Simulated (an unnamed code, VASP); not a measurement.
**TiSO: VASP beside the unnamed code**

```
Ti O S
1.0
     3.08481    0.00000    0.00000
    -1.54241    2.67153    0.00000
     0.00000    0.00000   29.96352
Ti O S
1 1 1
Direct
  0.33333 0.66667 0.30897
  0.66667 0.33333 0.33911
  0.66667 0.33333 0.25302
```

Alike in both runs: task single point; functional r2SCAN; k mesh 12 × 12 × 1; no spin polarisation.

|  | VASP | unnamed code |
| --- | --- | --- |
| version | VASP 6.6.1 | unnamed code |
| potentials or method | VASP PAW PBE potentials, release 64 (Ti_sv, O, S) | plane waves, PAW |
| plane-wave cutoff (eV) | 580 | 500 |
| occupations | gaussian, width 0.01 eV | fixed |
| valence electrons in the cell | 24 | 24 |

```csv
,VASP,unnamed code,unnamed code less VASP
gap on the k mesh at the Fermi level (eV),0.87,0.87,+0.004
rms of the force components (eV/Å),0.043,0.001,-0.0419
```

VASP's potentials were made for PBE, not for r2SCAN. Atom by atom the forces differ by 0.044 eV/Å (rms over components).

How long it took:

- unnamed code: 14 s of wall time on 2 threads of an Arm Neoverse V1, started by `dft run input.yaml --threads 2 --pin off --max-ram 2764MiB --backend cpu --events-out ev --progress --plain --runs-dir out`.

Each time is that of a single run on a shared host, so it is rough. A time includes anything else that the run computed. The unnamed code was a development build. These times show the scale of the cost.
